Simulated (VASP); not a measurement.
# Fe (P6_3/mmc) in VASP: notebook

Runs on Fe. Level: LDA. Tasks: single point, relaxation of shape and atoms at fixed volume.

Everything below comes from runs of VASP 6.6.1. Logs are shortened: lines on timing, memory, paths and dates and some standing lists are left out, and cuts for length are marked.

### Step 1. The cell of the first run

It takes space group P6_3/mmc (No. 194, hexagonal). Conventional cell: a = 2.390 Å, b = 2.390 Å, c = 3.781 Å, α = 90.00°, β = 90.00°, γ = 120.00°. Within 3.1 Å of Fe (site symmetry -6m2) lie 12 Fe at 2.34 to 2.39 Å.

This isn't the form of Fe at room conditions, which is bcc.

### Step 2. Single point, LDA (9.35 Å³/atom)

Input file INCAR:

```
SYSTEM = Fe
PREC     = Accurate       ! precision mode
ENCUT    = 520            ! plane-wave cutoff, eV
EDIFF    = 1E-6           ! SCF threshold, eV
ISMEAR   = 0              ! smearing method
SIGMA    = 0.05           ! smearing width, eV
LREAL    = .False.        ! projectors in reciprocal space
LASPH    = .True.         ! aspherical terms in the spheres
NELM     = 60             ! most SCF steps
ALGO     = Normal         ! electronic algorithm
ISIF     = 2              ! what is computed and relaxed
LWAVE    = .False.        ! write WAVECAR
LCHARG   = .True.         ! write CHGCAR
LELF     = .True.         ! ELF
LVHAR    = .True.       
NBANDS   = 15             ! bands
```

Input file KPOINTS:

```
Automatic mesh
0
Gamma
  22 22 12
  0 0 0
```

Input file POSCAR:

```
Fe
1.0
    2.3898156438      0.0000000000      0.0000000000
   -1.1949078219      2.0696410579      0.0000000000
    0.0000000000      0.0000000000      3.7813562869
Fe
2
Direct
    0.3333333333      0.6666666667      0.2500000000
    0.6666666667      0.3333333333      0.7500000000
```

Potentials or basis: VASP PAW LDA potentials, release 64 (Fe).

Started as:

```console
> cat potpaw_LDA.64/Fe/POTCAR > POTCAR
> mpirun -np 1 vasp_std > vasp.out
```

OUTCAR:

```text
SYSTEM = Fe
   PREC = Accurate
   ENCUT = 520
   EDIFF = 1E-6
   ISMEAR = 0
   LREAL = .False.
   LASPH = .True.
   NELM = 60
   ISIF = 2

 ion  position               nearest neighbor table
   1  0.333  0.667  0.250-   2 2.34   2 2.34   2 2.34   2 2.34   2 2.34   2 2.34
   2  0.667  0.333  0.750-   1 2.34   1 2.34   1 2.34   1 2.34   1 2.34   1 2.34

  LATTYP: Found a hexagonal cell.
 ALAT       =     2.3898156438
 C/A-ratio  =     1.5822794937

  Lattice vectors:

 A1 = (   2.3898156438,   0.0000000000,   0.0000000000)
 A2 = (  -1.1949078219,   2.0696410579,   0.0000000000)
 A3 = (   0.0000000000,   0.0000000000,   3.7813562869)

Analysis of symmetry for initial positions (statically):
=====================================================================
 Subroutine PRICEL returns:
 Original cell was already a primitive cell.

 Routine SETGRP: Setting up the symmetry group for a
 hexagonal supercell.

 Subroutine GETGRP returns: Found 24 space group operations
 (whereof 12 operations were pure point group operations)
 out of a pool of 24 trial point group operations.

The static configuration has the point symmetry D_3d.
 The point group associated with its full space group is D_6h.

Analysis of symmetry for dynamics (positions and initial velocities):
=====================================================================
 Subroutine PRICEL returns:
 Original cell was already a primitive cell.

 Routine SETGRP: Setting up the symmetry group for a
 hexagonal supercell.

 Subroutine GETGRP returns: Found 24 space group operations
 (whereof 12 operations were pure point group operations)
 out of a pool of 24 trial point group operations.

The dynamic configuration has the point symmetry D_3d.
 The point group associated with its full space group is D_6h.

 Subroutine INISYM returns: Found 24 space group operations
 (whereof 12 operations are pure point group operations),
 and found     1 'primitive' translations

----------------------------------------------------------------------------------------

                                     Primitive cell

  volume of cell :      18.7028

  direct lattice vectors                    reciprocal lattice vectors
     2.389815644  0.000000000  0.000000000     0.418442319  0.241587786  0.000000000
    -1.194907822  2.069641058  0.000000000     0.000000000  0.483175571  0.000000000
     0.000000000  0.000000000  3.781356287     0.000000000  0.000000000  0.264455376

  length of vectors
     2.389815644  2.389815644  3.781356287     0.483175571  0.483175571  0.264455376

  position of ions in fractional coordinates (direct lattice)
     0.333333333  0.666666667  0.250000000
     0.666666667  0.333333333  0.750000000

  ion indices of the primitive-cell ions
   primitive index   ion index
                 1           1
                 2           2

----------------------------------------------------------------------------------------

 KPOINTS: Automatic mesh

Automatic generation of k-mesh.
 Grid dimensions read from file:
 generate k-points for:   22   22   12

 Generating k-lattice:

  Cartesian coordinates                     Fractional coordinates (reciprocal lattice)
     0.019020105  0.010981263  0.000000000     0.045454545  0.000000000  0.000000000
     0.000000000  0.021962526  0.000000000     0.000000000  0.045454545  0.000000000
     0.000000000  0.000000000  0.022037948     0.000000000  0.000000000  0.083333333

  Length of vectors
     0.021962526  0.021962526  0.022037948

  Shift w.r.t. Gamma in fractional coordinates (k-lattice)
     0.000000000  0.000000000  0.000000000

 Subroutine IBZKPT returns following result:
 ===========================================

 Found    364 irreducible k-points:

 Following reciprocal coordinates:
            Coordinates               Weight
  0.000000  0.000000  0.000000      1.000000
  0.045455  0.000000  0.000000      6.000000
  0.090909  0.000000  0.000000      6.000000
  0.136364 -0.000000  0.000000      6.000000
  0.181818  0.000000  0.000000      6.000000
  0.227273  0.000000  0.000000      6.000000
[... 16 lines left out ...]
  0.090909  0.090909  0.000000      6.000000
  0.136364  0.090909  0.000000     12.000000
 [... further k-points ...]
   k-points           NKPTS =    364   k-points in BZ     NKDIM =    364   number of bands    NBANDS=     15
   number of dos      NEDOS =    301   number of ions     NIONS =      2
   total plane-waves  NPLWV =   9072
   dimension x,y,z NGX =    18 NGY =   18 NGZ =   28
   dimension x,y,z NGXF=    36 NGYF=   36 NGZF=   56
   ions per type =               2
   NGX,Y,Z   is equivalent  to a cutoff of  12.52, 12.52, 12.31 a.u.
   NGXF,Y,Z  is equivalent  to a cutoff of  25.04, 25.04, 24.62 a.u.
 SYSTEM =  Fe
   PREC   = accura    normal or accurate (medium, high low for compatibility)
   ISTART =      0    job   : 0-new  1-cont  2-samecut
   ICHARG =      2    charge: 1-file 2-atom 10-const
   ISPIN  =      1    spin polarized calculation?
   LNONCOLLINEAR =      F non collinear calculations
   LSORBIT =      F    spin-orbit coupling
   LASPH  =      T    aspherical Exc in radial PAW
   ENCUT  =  520.0 eV  38.22 Ry    6.18 a.u.   4.44  4.44  7.03*2*pi/ulx,y,z
   NELM   =     60;   NELMIN=  2; NELMDL= -5     # of ELM steps
   EDIFF  = 0.1E-05   stopping-criterion for ELM
   LREAL  =      F    real-space projection
[... 7 lines left out ...]
   TEBEG  =    0.0;   TEEND  =   0.0 temperature during run
   PSTRESS=    0.0 pullay stress
   NELECT =      16.0000    total number of electrons
   NUPDOWN=      -1.0000    fix difference up-down
   EMIN   =  10.00;   EMAX   =-10.00  energy-range for DOS
   EFERMI =   0.00;   METHOD = LEGACY
   ISMEAR =     0;   SIGMA  =   0.05  broadening in eV -4-tet -1-fermi 0-gaus
   EFERMI_NEDOS =   21; number of points for ismear=-14 and -15
   IALGO  =     38    algorithm
   IMIX   =      4    mixing-type and parameters
     AMIX     =   0.40;   BMIX     =  1.00
     AMIX_MAG =   1.60;   BMIX_MAG =  1.00
  volume/ion in A,a.u.               =       9.35        63.11
  Fermi-wavevector in a.u.,A,eV,Ry     =   1.554101  2.936824 32.861184  2.415229
  Thomas-Fermi vector in A             =   2.658236
   LORBIT       =      0    0 simple, 1 ext, 2 COOP (PROOUT), +10 PAW based schemes
   GGA     = CA    functional components
   LHFCALC =     F    Hartree Fock is set to
   AEXX    =    0.0000 exact exchange contribution
   IVDW    =     0    specifies the selected vdW correction
   LEPSILON=     F    determine dielectric tensor
   LRPA    =     F    only Hartree local field effects (RPA)
 non-spin polarized calculation
 Gauss-broadening in eV      SIGMA  =   0.05
  energy-cutoff  :      520.00
  volume of cell :       18.70
 maximum number of plane-waves:       537
 NGX is ok and might be reduce to    18
   NGX =  9   NGY =  9   NGZ = 15

 number of electron      15.9999996 magnetization

 Free energy of the ion-electron system (eV)
  ---------------------------------------------------
  ext. energy  EPLUGINS =         0.00000000
  ---------------------------------------------------
  free energy    TOTEN  =       -18.81895686 eV

  energy without entropy =      -18.81670168  energy(sigma->0) =      -18.81782927

 E-fermi :   7.7970     XC(G=0): -14.5788

 val. band max:        7.7907152554   @ k =   0.2273   0.0455   0.2500
 cond. band min:       7.8079892934   @ k =   0.2273   0.0909   0.1667
 fundamental gap:      0.0172740380
 Fermi energy:         7.7969847418

 k-point     1 :       0.0000    0.0000    0.0000
  band No.  band energies     occupation
      1      -1.5593      2.00000
      2       2.3142      2.00000
      3       5.9082      2.00000
      4       5.9082      2.00000
      5       6.0457      2.00000
      6       6.4421      2.00000
      7       6.4421      2.00000
      8       6.8389      2.00000
      9       6.8389      2.00000
     10       8.4414      0.00000
     11       8.6099      0.00000
     12       8.6099      0.00000
     13      17.4913      0.00000
     14      30.4949      0.00000
     15      34.3955      0.00000

 k-point     2 :       0.0455    0.0000    0.0000
  band No.  band energies     occupation
      1      -1.4765      2.00000
      2       2.3699      2.00000
      3       5.7601      2.00000
      4       5.9577      2.00000
      5       6.1747      2.00000
      6       6.4160      2.00000
      7       6.4855      2.00000
      8       6.7830      2.00000
      9       6.8038      2.00000
     10       7.7042      1.99135
     11       8.6273      0.00000
     12       9.4453      0.00000
     13      17.4932      0.00000
     14      30.2509      0.00000
     15      33.4378      0.00000

 k-point     3 :       0.0909    0.0000    0.0000
  band No.  band energies     occupation
      1      -1.2311      2.00000
      2       2.5289      2.00000
      3       5.5324      2.00000
      4       6.1037      2.00000
      5       6.3028      2.00000
      6       6.3950      2.00000
      7       6.5112      2.00000
      8       6.6133      2.00000
      9       6.7060      2.00000
     10       7.1237      2.00000
     11       8.6738      0.00000
     12      10.4266      0.00000
     13      17.5003      0.00000
     14      29.3276      0.00000
     15      32.2003      0.00000

 k-point     4 :       0.1364   -0.0000    0.0000
  band No.  band energies     occupation
      1      -0.8337      2.00000
      2       2.7654      2.00000
      3       5.2797      2.00000
      4       5.9352      2.00000
      5       6.2100      2.00000
      6       6.3392      2.00000
      7       6.5624      2.00000
      8       6.5903      2.00000
      9       6.8184      2.00000
     10       6.8812      2.00000
     11       8.7369      0.00000
     12      11.4655      0.00000
     13      17.5166      0.00000
     14      27.6835      0.00000
     15      31.3953      0.00000
[... 307 lines left out ...]
 k-point    22 :       0.4545    0.0455    0.0000
  band No.  band energies     occupation
      1       2.7119      2.00000
      2       2.9623      2.00000
      3       3.1246      2.00000
      4       5.5232      2.00000
      5       5.5618      2.00000
      6       6.0774      2.00000
      7       6.5857      2.00000
      8       8.7373      0.00000
      9       8.9323      0.00000
     10       9.0156      0.00000
     11      10.7506      0.00000
     12      13.4346      0.00000
     13      19.8613      0.00000
     14      20.6892      0.00000
     15      23.2870      0.00000

 k-point    23 :       0.0909    0.0909    0.0000
  band No.  band energies     occupation
      1      -0.6008      2.00000
      2       2.8997      2.00000
      3       5.1320      2.00000
      4       5.6822      2.00000
      5       6.1834      2.00000
      6       6.3580      2.00000
      7       6.5033      2.00000
      8       6.6017      2.00000
      9       6.9083      2.00000
     10       7.0003      2.00000
     11       8.7516      0.00000
     12      11.9701      0.00000
     13      17.5329      0.00000
     14      27.3711      0.00000
     15      28.7174      0.00000

 k-point    24 :       0.1364    0.0909    0.0000
  band No.  band energies     occupation
      1      -0.0797      2.00000
      2       3.1556      2.00000
      3       4.8806      2.00000
      4       5.1487      2.00000
      5       6.0909      2.00000
      6       6.1674      2.00000
      7       6.7800      2.00000
      8       6.8137      2.00000
      9       6.8351      2.00000
     10       7.3212      2.00000
     11       8.7986      0.00000
     12      12.9656      0.00000
     13      17.5754      0.00000
     14      25.7445      0.00000
     15      27.3461      0.00000

 [... further k-points ...]

------------------------ aborting loop because EDIFF is reached ----------------------------------------

  FORCE on cell =-STRESS in cart. coord.  units (eV):
  Direction    XX          YY          ZZ          XY          YZ          ZX
  --------------------------------------------------------------------------------------
  -------------------------------------------------------------------------------------
  Total        0.8333489      0.8333489      0.8080775      0.0000000      0.0000000      0.0000000
  in kB       71.3888528     71.3888528     69.2239768      0.0000000      0.0000000      0.0000000
  external PRESSURE =      70.6672275 kB  Pullay stress =       0.0000000 kB

 VOLUME and BASIS-vectors are now :
 -----------------------------------------------------------------------------
  energy-cutoff  :      520.00
  volume of cell :       18.70
      direct lattice vectors                 reciprocal lattice vectors
     2.389815644  0.000000000  0.000000000     0.418442319  0.241587786  0.000000000
    -1.194907822  2.069641058  0.000000000     0.000000000  0.483175571  0.000000000
     0.000000000  0.000000000  3.781356287     0.000000000  0.000000000  0.264455376

 POSITION                                       TOTAL-FORCE (eV/Angst)
 -----------------------------------------------------------------------------------
     -0.00000      1.37976      0.94534        -0.000000      0.000000      0.000000
      1.19491      0.68988      2.83602         0.000000      0.000000      0.000000
 -----------------------------------------------------------------------------------
    total drift:                                0.000000      0.000000     -0.000000

  FREE ENERGIE OF THE ION-ELECTRON SYSTEM (eV)
  ---------------------------------------------------
  free  energy   TOTEN  =       -18.8189568596 eV

  energy  without entropy=      -18.8167016817  energy(sigma->0) =      -18.81782927
```

Wall time 1.8 min (1 thread of Intel Xeon 8259CL, shared host); peak memory 0.19 GiB.

What came out:

```
Free energy            : -18.8190 eV
Pressure               : 7.1 GPa
Band gap on the k mesh : zero (bands 8 and 9 overlap by 2.15 eV)
```

Stress tensor (GPa, compression positive):
```
7.14 0.00 0.00
0.00 7.14 0.00
0.00 0.00 6.92
```

Caveat: the cell stands under pressure; the run has no spin polarisation. Spin polarisation is off, so any magnetic state and its effect on volume and gap are missing.

[end of part 1 of 2]
